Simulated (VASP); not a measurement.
# Ta8HO20 (a cell with a defect) in VASP: notebook, part 3 of 3

VASP 6.6.1. Earlier steps stand in the parts before.

### Step 4. Single point, PBEsol

File INCAR:

```
SYSTEM = Ta8HO20
ALGO = Normal
EDIFF = 1E-6
ENCUT = 520
GGA = PS
GGA_COMPAT = .FALSE.
ISIF = 2
ISMEAR = -1
LASPH = .TRUE.
LCHARG = .FALSE.
LREAL = .FALSE.
LWAVE = .FALSE.
NBANDS = 124
NELECT = 210.0
NELM = 120
PREC = Accurate
SIGMA = 0.01
```

File KPOINTS:

```
k-points
0
G
  1 1 1
  0 0 0
```

File POSCAR:

```
Ta8HO20
1.0
    0.0000000000     11.9846651800      3.5696847700
    5.7020527300      0.0000000000      3.5696847700
    5.7020527300     11.9846651800      0.0000000000
Ta O H
8 20 1
Direct
    0.1006596220      0.4031128722      0.7336968535
    0.6131032705      0.8801938533      0.2291755790
    0.3747626014      0.1315367265      0.7611644183
    0.8728802289      0.6174566896      0.2680084647
    0.2712455811      0.2350994092      0.3787172575
    0.7966325097      0.6936528636      0.8639602312
    0.2323813491      0.2715760354      0.1190766130
    0.7261746725      0.7659094590      0.6260250558
    0.3078261677      0.6997829720      0.5411006773
    0.8268569026      0.1668882678      0.0377468093
    0.1479738108      0.8499151428      0.9629523436
    0.6756242446      0.3219932565      0.4459966600
    0.4805996529      0.5393587565      0.1450121508
    0.9805109327      0.0007720729      0.6632712426
    0.0351063061      0.9654475888      0.3275404542
    0.5455040797      0.4492731145      0.8359333448
    0.4633174248      0.0764484437      0.2443502382
    0.9609318743      0.5120752226      0.7121249612
    0.0744226488      0.4589611436      0.1843768215
    0.5398522351      0.9274030935      0.7204278623
    0.2383832998      0.2837840959      0.5392188159
    0.7037453141      0.7754892235      0.0624533958
    0.2998245846      0.2249906640      0.9254345093
    0.7778435045      0.6931062679      0.4512610870
    0.2530306496      0.2877159778      0.7384851601
    0.7156355111      0.7364016670      0.2786333167
    0.2063055640      0.2694319617      0.2830206635
    0.7493442679      0.7720015511      0.7457474790
   -0.0893559527      0.5648111006      0.9095318068
```

Potentials or basis: VASP PAW PBE potentials, release 64 (Ta_pv, O, H).

On the command line:

```
cat potpaw_PBE.64/Ta_pv/POTCAR potpaw_PBE.64/O/POTCAR potpaw_PBE.64/H/POTCAR > POTCAR
mpirun -np 1 vasp_gam > vasp.out
```

OUTCAR:

```text
SYSTEM = Ta8HO20
   EDIFF = 1E-6
   ENCUT = 520
   GGA = PS
   ISIF = 2
   ISMEAR = -1
   LASPH = .TRUE.
   LREAL = .FALSE.
   NELECT = 210.0
   NELM = 120
   PREC = Accurate

 ion  position               nearest neighbor table
   1  0.101  0.403  0.734-  10 1.90   9 1.90  21 1.92  29 1.93  25 1.99  18 2.00   6 3.18   2 3.54

   2  0.613  0.880  0.229-  22 1.80  10 1.89   9 1.89  26 1.91  17 2.02   1 3.54
   3  0.375  0.132  0.761-  23 1.82  25 1.89  11 1.89  12 1.90  20 2.05   4 3.51
   4  0.873  0.617  0.268-  24 1.82  11 1.89  12 1.90  26 1.91  19 1.98   3 3.51
   5  0.271  0.235  0.379-  17 1.81  14 1.90  13 1.90  21 1.94  27 1.96   6 3.53
   6  0.797  0.694  0.864-  14 1.87  13 1.88  18 1.91  29 1.97  28 2.00  22 2.04   1 3.18   5 3.53

   7  0.232  0.272  0.119-  19 1.82  15 1.89  16 1.89  27 1.90  23 2.04   8 3.53
   8  0.726  0.766  0.626-  20 1.83  28 1.86  15 1.90  16 1.91  24 2.04   7 3.53
   9  0.308  0.700  0.541-   2 1.89   1 1.90
  10  0.827  0.167  0.038-   2 1.89   1 1.90
  11  0.148  0.850  0.963-   4 1.89   3 1.89
  12  0.676  0.322  0.446-   4 1.90   3 1.90
  13  0.481  0.539  0.145-   6 1.88   5 1.90
  14  0.981  0.001  0.663-   6 1.87   5 1.90
[... 13 lines left out ...]
  28  0.749  0.772  0.746-   8 1.86   6 2.00
  29  0.911  0.565  0.910-   1 1.93   6 1.97

  LATTYP: Found a face centered orthorhombic cell.
 ALAT       =     7.1393695400
 B/A-ratio  =     1.5973546958
 C/A-ratio  =     3.3573455227

  Lattice vectors:

 A1 = (   5.7020527300,  11.9846651800,   0.0000000000)
 A2 = (   0.0000000000,  11.9846651800,   3.5696847700)
 A3 = (   5.7020527300,   0.0000000000,   3.5696847700)

Analysis of symmetry for initial positions (statically):
=====================================================================
 Subroutine PRICEL returns:
 Original cell was already a primitive cell.

 Routine SETGRP: Setting up the symmetry group for a
 face centered orthorhombic supercell.

 Subroutine GETGRP returns: Found  1 space group operations
 (whereof  1 operations were pure point group operations)
 out of a pool of  8 trial point group operations.

The static configuration has the point symmetry C_1 .

Analysis of symmetry for dynamics (positions and initial velocities):
=====================================================================
 Subroutine PRICEL returns:
 Original cell was already a primitive cell.

 Routine SETGRP: Setting up the symmetry group for a
 face centered orthorhombic supercell.

 Subroutine GETGRP returns: Found  1 space group operations
 (whereof  1 operations were pure point group operations)
 out of a pool of  8 trial point group operations.

The dynamic configuration has the point symmetry C_1 .

 Subroutine INISYM returns: Found  1 space group operations
 (whereof  1 operations are pure point group operations),
 and found     1 'primitive' translations

----------------------------------------------------------------------------------------

                                     Primitive cell

  volume of cell :     487.8845

  direct lattice vectors                    reciprocal lattice vectors
     0.000000000 11.984665180  3.569684770    -0.087687719  0.041719981  0.140068390
     5.702052730  0.000000000  3.569684770     0.087687719 -0.041719981  0.140068390
[... 90 lines left out ...]
 ===========================================

 Found      1 irreducible k-points:

 Following reciprocal coordinates:
            Coordinates               Weight
  0.000000  0.000000  0.000000      1.000000
   k-points           NKPTS =      1   k-points in BZ     NKDIM =      1   number of bands    NBANDS=    124
   number of dos      NEDOS =    301   number of ions     NIONS =     29
   total plane-waves  NPLWV = 480000
   dimension x,y,z NGX =    96 NGY =   50 NGZ =  100
   dimension x,y,z NGXF=   192 NGYF=  100 NGZF=  200
   ions per type =               8  20   1
   NGX,Y,Z   is equivalent  to a cutoff of  12.76, 12.36, 12.53 a.u.
   NGXF,Y,Z  is equivalent  to a cutoff of  25.53, 24.71, 25.05 a.u.
 SYSTEM =  Ta8HO20
   PREC   = accura    normal or accurate (medium, high low for compatibility)
   ISTART =      0    job   : 0-new  1-cont  2-samecut
   ICHARG =      2    charge: 1-file 2-atom 10-const
   ISPIN  =      1    spin polarized calculation?
   LNONCOLLINEAR =      F non collinear calculations
   LSORBIT =      F    spin-orbit coupling
   LASPH  =      T    aspherical Exc in radial PAW
   ENCUT  =  520.0 eV  38.22 Ry    6.18 a.u.  23.25 12.51 24.68*2*pi/ulx,y,z
   NELM   =    120;   NELMIN=  2; NELMDL= -5     # of ELM steps
   EDIFF  = 0.1E-05   stopping-criterion for ELM
   LREAL  =      F    real-space projection
   EDIFFG = 0.1E-04   stopping-criterion for IOM
   NSW    =      0    number of steps for IOM
   IBRION =     -1    ionic relax: 0-MD 1-quasi-New 2-CG
   NFREE  =      0    steps in history (QN), initial steepest desc. (CG)
   ISIF   =      2    stress and relaxation
   ISYM   =      2    0-nonsym 1-usesym 2-fastsym
   POTIM  = 0.5000    time-step for ionic-motion
   TEBEG  =    0.0;   TEEND  =   0.0 temperature during run
   PSTRESS=    0.0 pullay stress
   NELECT =     210.0000    total number of electrons
   NUPDOWN=      -1.0000    fix difference up-down
   EMIN   =  10.00;   EMAX   =-10.00  energy-range for DOS
   EFERMI =   0.00;   METHOD = LEGACY
   ISMEAR =    -1;   SIGMA  =   0.01  broadening in eV -4-tet -1-fermi 0-gaus
   EFERMI_NEDOS =   21; number of points for ismear=-14 and -15
   IALGO  =     38    algorithm
   IMIX   =      4    mixing-type and parameters
     AMIX     =   0.40;   BMIX     =  1.00
     AMIX_MAG =   1.60;   BMIX_MAG =  1.00
  volume/ion in A,a.u.               =      16.82       113.53
  Fermi-wavevector in a.u.,A,eV,Ry     =   1.236068  2.335829 20.787844  1.527863
  Thomas-Fermi vector in A             =   2.370691
   LORBIT       =      0    0 simple, 1 ext, 2 COOP (PROOUT), +10 PAW based schemes
   GGA     = PS    functional components
   LHFCALC =     F    Hartree Fock is set to
   AEXX    =    0.0000 exact exchange contribution
   IVDW    =     0    specifies the selected vdW correction
   LEPSILON=     F    determine dielectric tensor
   LRPA    =     F    only Hartree local field effects (RPA)
 non-spin polarized calculation
  energy-cutoff  :      520.00
  volume of cell :      487.88
 maximum number of plane-waves:      6579
 NGX is ok and might be reduce to    96

 number of electron     209.9999999 magnetization

 Free energy of the ion-electron system (eV)
  ---------------------------------------------------
  ext. energy  EPLUGINS =         0.00000000
  ---------------------------------------------------
  free energy    TOTEN  =      -283.54859629 eV

  energy without entropy =     -283.54859629  energy(sigma->0) =     -283.54859629

 E-fermi :  -0.2729     XC(G=0):  -8.7248

 val. band max:       -0.5711034393   @ k =   0.0000   0.0000   0.0000
 cond. band min:       2.6838639212   @ k =   0.0000   0.0000   0.0000
 fundamental gap:      3.2549673605
 Fermi energy:        -0.2728861790

 k-point     1 :       0.0000    0.0000    0.0000
  band No.  band energies     occupation
      1     -34.8414      2.00000
      2     -34.8097      2.00000
      3     -34.7736      2.00000
      4     -34.7433      2.00000
      5     -34.7335      2.00000
      6     -34.6595      2.00000
[... 109 lines left out ...]
    116       4.1543      0.00000
    117       4.1941      0.00000
 [bands above 117 left out]

------------------------ aborting loop because EDIFF is reached ----------------------------------------

  FORCE on cell =-STRESS in cart. coord.  units (eV):
  Direction    XX          YY          ZZ          XY          YZ          ZX
  --------------------------------------------------------------------------------------
  -------------------------------------------------------------------------------------
  Total       12.7414631      9.1489892     30.9630430     -0.4713734     -0.1441913     -0.1014381
  in kB       41.8420436     30.0446189    101.6803943     -1.5479562     -0.4735140     -0.3331155
  external PRESSURE =      57.8556856 kB  Pullay stress =       0.0000000 kB

 VOLUME and BASIS-vectors are now :
 -----------------------------------------------------------------------------
  energy-cutoff  :      520.00
  volume of cell :      487.88
      direct lattice vectors                 reciprocal lattice vectors
     0.000000000 11.984665180  3.569684770    -0.087687719  0.041719981  0.140068390
     5.702052730  0.000000000  3.569684770     0.087687719 -0.041719981  0.140068390
     5.702052730 11.984665180  0.000000000     0.087687719  0.041719981 -0.140068390

 POSITION                                       TOTAL-FORCE (eV/Angst)
 -----------------------------------------------------------------------------------
      6.48215      9.99948      1.79831         0.063494      0.042174      0.006961
      6.32568     10.09443      5.33060         0.123299      0.052163      0.005445
      5.09023     13.61371      1.80733        -0.132889     -0.012455     -0.010047
      5.04897     13.67317      5.32003        -0.117511     -0.024994      0.010881
      3.50002      7.78959      1.80749         0.134932     -0.072686     -0.013538
      8.88159     19.90165      5.31985         0.048983      0.070673     -0.011222
[... 21 lines left out ...]
      8.65429     17.91817      5.43072         0.061004      0.087438      0.019362
      8.40678     21.81420      5.26691         0.005280      0.003407     -0.061590
 -----------------------------------------------------------------------------------
    total drift:                                0.000919      0.000229      0.000566

  FREE ENERGIE OF THE ION-ELECTRON SYSTEM (eV)
  ---------------------------------------------------
  free  energy   TOTEN  =      -283.5485962941 eV

  energy  without entropy=     -283.5485962941  energy(sigma->0) =     -283.54859629
```

It took 4.6 min on 1 thread of Intel Xeon 8481C, shared host; peak memory 0.9 GiB.

What came out:

| Property | Result |
| --- | --- |
| Free energy | -283.5486 eV |
| Largest force | 0.206 eV/Å |

Forces in eV/Å, atoms in the order of the input:
```
Ta   0.063  0.042  0.007
Ta   0.123  0.052  0.005
Ta  -0.133 -0.012 -0.010
Ta  -0.118 -0.025  0.011
Ta   0.135 -0.073 -0.014
Ta   0.049  0.071 -0.011
Ta  -0.123  0.010 -0.003
Ta  -0.136 -0.021  0.000
O    0.088  0.009 -0.008
O    0.056  0.038  0.018
O   -0.037 -0.039  0.005
O   -0.094 -0.021  0.000
O    0.085 -0.064 -0.014
O    0.045 -0.007  0.032
O   -0.060  0.004 -0.017
O   -0.074  0.052  0.022
O   -0.173  0.042  0.024
O   -0.150 -0.077 -0.012
O    0.114 -0.074  0.024
O    0.130 -0.089 -0.014
O   -0.049  0.036  0.020
O   -0.181 -0.097 -0.011
O    0.143  0.092  0.017
O    0.141  0.089 -0.015
O    0.032 -0.054  0.024
O    0.013 -0.010 -0.022
O    0.044  0.034 -0.016
O    0.061  0.087  0.019
H    0.005  0.003 -0.062
```

Levels at points of the mesh, in eV from the Fermi level:
```csv
k point,band 103,band 104,band 105,band 106,band 107,band 108
"(0.00, 0.00, 0.00)",-0.53,-0.36,-0.30,2.96,3.00,3.06
```

Caveat: the k points lie up to 1.07 Å⁻¹ apart, too coarse for converged energies, forces and pressures; the cell carries a net charge on a neutralising background, which shifts energy and pressure; the cell is charged against a uniform background, so pressure and absolute levels hang on convention; the PAW data sets were made with another functional, which shifts forces and pressure a little; spin-orbit coupling is left out, which moves the levels of the heavy elements.
